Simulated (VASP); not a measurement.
TiSi2: single point with PBEsol

TiSi2:

```
Ti Si
1.0
     1.70353   -6.46542    0.00000
     1.70353    6.46542    0.00000
     0.00000    0.00000    3.78887
Ti Si
2 4
Cartesian
  1.7035 -5.1402 2.8417
  1.7035 5.1402 0.9472
  1.7035 -0.7757 2.8417
  1.7035 0.7757 0.9472
  1.7035 3.2363 2.8417
  1.7035 -3.2363 0.9472
```

This cell differs from its parent crystal: ratio of the length along z to the lengths across it x 1.1, volume and fractional coordinates fixed.

```yaml
Program: VASP 6.6.1
Task: single point
Functional: PBEsol
Potentials_or_basis: VASP PAW PBE potentials, release 64 (Ti_sv, Si)
Cutoff: 520 eV
k_mesh: 16 × 16 × 16
Occupations: gaussian, width 0.15 eV
Spin: no spin polarisation
```

```yaml
Pressure: -0.7 GPa
Largest_force: 0.361 eV/Å
Band_gap_on_the_k_mesh: zero (bands 20 and 21 overlap by 1.27 eV)
```

Forces on the atoms (eV/Å):
```
Ti   0.000 -0.314  0.000
Ti   0.000  0.314  0.000
Si   0.000  0.010  0.000
Si   0.000 -0.010  0.000
Si   0.000  0.361  0.000
Si   0.000 -0.361  0.000
```

Stress tensor (GPa, compression positive):
```
  5.06   0.00   0.00
  0.00   6.95   0.00
  0.00   0.00 -14.03
```

Levels at points of the mesh, in eV from the Fermi level:
| k point | band 18 | band 19 | band 20 | band 21 | band 22 | band 23 |
| --- | --- | --- | --- | --- | --- | --- |
| (0.00, 0.00, 0.00) | -1.53 | -1.44 | 0.00 | 0.50 | 0.65 | 0.92 |
| (0.50, 0.00, 0.00) | -1.04 | -1.00 | -0.80 | -0.77 | 0.43 | 0.82 |
| (0.50, 0.50, 0.00) | -1.28 | -1.10 | 0.35 | 0.39 | 0.76 | 1.06 |
| (0.00, 0.00, 0.50) | -1.30 | 0.37 | 0.37 | 0.96 | 0.96 | 1.51 |
| (0.50, 0.00, 0.50) | -2.80 | -2.36 | -2.36 | 1.36 | 1.36 | 2.27 |
| (0.50, 0.50, 0.50) | -1.61 | -0.61 | -0.61 | 0.97 | 0.97 | 1.04 |

Wall time 2.1 h on 1 thread of Oxide Virtual Turin-like Processor (shared host), peak memory 1.2 GiB.

Caveat: the stress differs along the axes, from -14 to 7 GPa; the PAW data sets were made with another functional, which shifts forces and pressure a little.
